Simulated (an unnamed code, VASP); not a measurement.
## P in VASP and in the unnamed code

```
P
1.0
     3.41574    0.00000    0.00000
     0.00000   36.26974    0.00000
     0.00000    0.00000    4.43691
P
4
Direct
  0.00000 0.96969 0.58262
  0.00000 0.03031 0.41738
  0.50000 0.03031 0.08262
  0.50000 0.96969 0.91738
```

Change from the starting cell: strain +0.040 along x and y, +0.000 along z, atoms carried along.

Alike in both runs: task single point; functional PBEsol; k mesh 8 × 1 × 6; occupations gaussian, width 0.05 eV; no spin polarisation.

|  | VASP | unnamed code |
| --- | --- | --- |
| version | VASP 6.6.1 | unnamed code |
| potentials or method | VASP PAW PBE potentials, release 64 (P) | scalar-relativistic, plane waves, PAW |
| plane-wave cutoff (eV) | 520 | 420 |
| valence electrons in the cell | 20 | 20 |

|  | VASP | unnamed code | unnamed code less VASP |
| --- | --- | --- | --- |
| gap on the k mesh at the Fermi level (eV) | 0.56 | 0.55 | -0.015 |
| least direct gap on the mesh (eV) | 0.56 | 0.55 | -0.015 |
| rms of the force components (eV/Å) | 0.381 | 0.372 | -0.0088 |

VASP's potentials were made for PBE, not for PBEsol. Atom by atom the forces differ by 0.012 eV/Å (rms over components).

Run times:

|  | VASP | unnamed code |
| --- | --- | --- |
| wall time | not given | 4.1 s |
| run on | 1 core | 2 threads |
| processor | Intel Xeon 6975P-C (Granite Rapids) | AMD EPYC 7R43 (Zen 3) |
| launch command | `mpirun -np 1 vasp_std > vasp.out` | `dft run input.yaml --threads 2 --pin off --max-ram 5120MiB --backend cpu --events-out ev --progress --plain --runs-dir out` |

Each run was timed once on a host shared with other jobs, which can slow it. A time includes anything else that the run computed. The unnamed code was a development build.
